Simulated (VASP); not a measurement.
A run of VASP 6.6.1 is set up as follows.

The input INCAR:

```
SYSTEM = HgTe
ALGO = Normal
EDIFF = 1E-6
EDIFFG = -0.01
ENCUT = 600
GGA = PE
IBRION = 2
ISIF = 3
ISMEAR = 0
LASPH = .True.
LCHARG = .False.
LREAL = .False.
LWAVE = .False.
NELM = 60
NSW = 80
PREC = Accurate
SIGMA = 0.02
```

File KPOINTS:

```
k-points
0
Gamma
  6 6 4
  0 0 0
```

Contents of POSCAR:

```
HgTe
1.0
    4.6554375016      0.0000000000      0.0000000000
   -2.3277187508      4.0317271421      0.0000000000
    0.0000000000      0.0000000000     10.4231886400
Hg Te
3 3
Direct
    0.3161415300      0.3161415300      0.0000000000
    0.0000000000      0.6838584700      0.6666666667
    0.6838584700      0.0000000000      0.3333333333
    0.4855709500      0.4855709500      0.5000000000
    0.0000000000      0.5144290500      0.1666666667
    0.5144290500      0.0000000000      0.8333333333
```

Potentials or basis: VASP PAW PBE potentials, release 64 (Hg, Te).

Command:

```console
$ cat potpaw_PBE.64/Hg/POTCAR potpaw_PBE.64/Te/POTCAR > POTCAR
$ mpirun -np 1 vasp_std > vasp.out
```

Problem. What does it give for the band gap on the k mesh?

Solution. 0.59 eV, indirect (least direct gap 0.72 eV).

Problem. What does it give for the relaxed volume?

Solution. 33.67 Å³/atom.

The path:
```csv
step,energy change (eV),largest force (eV/Å),pressure (GPa),volume (Å³)
1,0.0000,0.1788,1.21,195.64
2,-0.0191,0.0832,-0.35,202.68
3,-0.0212,0.0230,0.01,200.93
4,-0.0212,0.0267,0.00,201.04
5,-0.0220,0.0254,-0.01,201.19
6,-0.0236,0.0212,-0.01,201.64
7,-0.0231,0.0125,-0.01,202.52
8,-0.0240,0.0175,-0.01,202.01
9,-0.0240,0.0065,0.03,201.91
10,-0.0241,0.0059,0.04,201.88
11,-0.0241,0.0044,0.03,202.04
```

Caveat: spin-orbit coupling is left out, which moves the levels of the heavy elements. A hybrid or GW would open this gap; PBE tends to underestimate it.

Timing: the PBE cell relaxation behind this (6 atoms in its input) needed 17 min on one MPI rank of Intel Xeon Platinum 8488C (Sapphire Rapids). The host was shared with other jobs, which can slow a run.
